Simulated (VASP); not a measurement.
# Cs3TeCl: single point with LDA

The system is Cs3TeCl.

```
Cl Te Cs
1.0
     7.76000    0.00000    0.00000
     0.00000    7.76000    0.00000
     0.00000    0.00000    7.76000
Cl Te Cs
1 1 3
Direct
  0.00000 0.00000 0.00000
  0.50000 0.50000 0.50000
  0.50000 0.50000 0.00000
  0.50000 0.00000 0.50000
  0.00000 0.50000 0.50000
```

```json
{"Program": "VASP 6.6.1", "Task": "single point", "Functional": "LDA", "Potentials or basis": "VASP PAW LDA potentials, release 64 (Cl, Te, Cs_sv)", "Cutoff": "500 eV", "k mesh": "2 × 2 × 2", "Occupations": "gaussian, width 0.05 eV", "Spin": "no spin polarisation"}
```

```
Pressure               : -1.2 GPa
Band gap on the k mesh : 1.30 eV
```

Levels at points of the mesh, in eV from the valence-band top:
```tsv
k point	band 16	band 17	band 18	band 19	band 20	band 21	band 22	band 23	band 24	band 25
(0.00, 0.00, 0.00)	-0.92	-0.92	0.00	0.00	0.00	1.30	2.82	2.82	3.06	3.06
(0.50, 0.00, 0.00)	-0.92	-0.92	-0.57	-0.05	-0.05	2.06	2.36	3.20	3.41	3.41
(0.50, 0.50, 0.00)	-0.96	-0.92	-0.59	-0.59	-0.10	2.86	2.90	2.90	2.94	3.58
(0.50, 0.50, 0.50)	-0.93	-0.93	-0.65	-0.65	-0.65	3.02	3.17	3.17	3.17	3.59
```

Wall time 52 s on 1 thread of Intel(R) Xeon(R) Processor (Emerald Rapids), on a shared host, peak memory 0.39 GiB.

Caveat: spin-orbit coupling is left out, which moves the levels of the heavy elements.
